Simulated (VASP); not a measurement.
Input of a VASP 6.6.1 run:

INCAR

```
SYSTEM = AcSiPd
PREC = Accurate ; ENCUT = 600
EDIFF = 1E-6 ; ISMEAR = 0
SIGMA = 0.05 ; LREAL = .FALSE.
LASPH = .TRUE. ; NELM = 100
ALGO = Normal ; ISIF = 4
LWAVE = .FALSE. ; LCHARG = .FALSE.
GGA = PS ; IBRION = 2
NSW = 60 ; EDIFFG = -0.04
```

The input KPOINTS:

```
Automatic mesh
0
G
  6 6 4
  0 0 0
```

The input POSCAR:

```
AcSiPd
1.0
    4.3735188828      0.0000000000      0.0000000000
   -2.1867594414      3.7875784564      0.0000000000
    0.0000000000      0.0000000000      4.7634695177
Ac Pd Si
1 1 1
Direct
    0.0000000000      0.0000000000      0.0000000000
    0.6666666667      0.3333333333      0.5000000000
    0.3333333333      0.6666666667      0.5000000000
```

Potentials or basis: VASP PAW PBE potentials, release 64 (Ac, Pd, Si).

Launch:

```bash
$ cat potpaw_PBE.64/Ac/POTCAR potpaw_PBE.64/Pd/POTCAR potpaw_PBE.64/Si/POTCAR > POTCAR
$ mpirun -np 1 vasp_std > vasp.out
```

Estimate the band gap on the k mesh.

zero (an odd number of electrons rules out a gap without spin polarisation).

The path:
```csv
step,energy change (eV),largest force (eV/Å),pressure (GPa),volume (Å³)
1,0.0000,0.0000,-8.39,78.91
2,-0.0021,0.0000,-8.47,78.91
```

Caveat: the PAW data sets were made with another functional, which shifts forces and pressure a little; spin-orbit coupling is left out, which moves the levels of the heavy elements.

The PBEsol cell relaxation behind this (3 atoms in its input) took 24 s on one MPI rank of Intel Xeon 6975P-C (Granite Rapids). The host was shared with other jobs, which can slow a run.
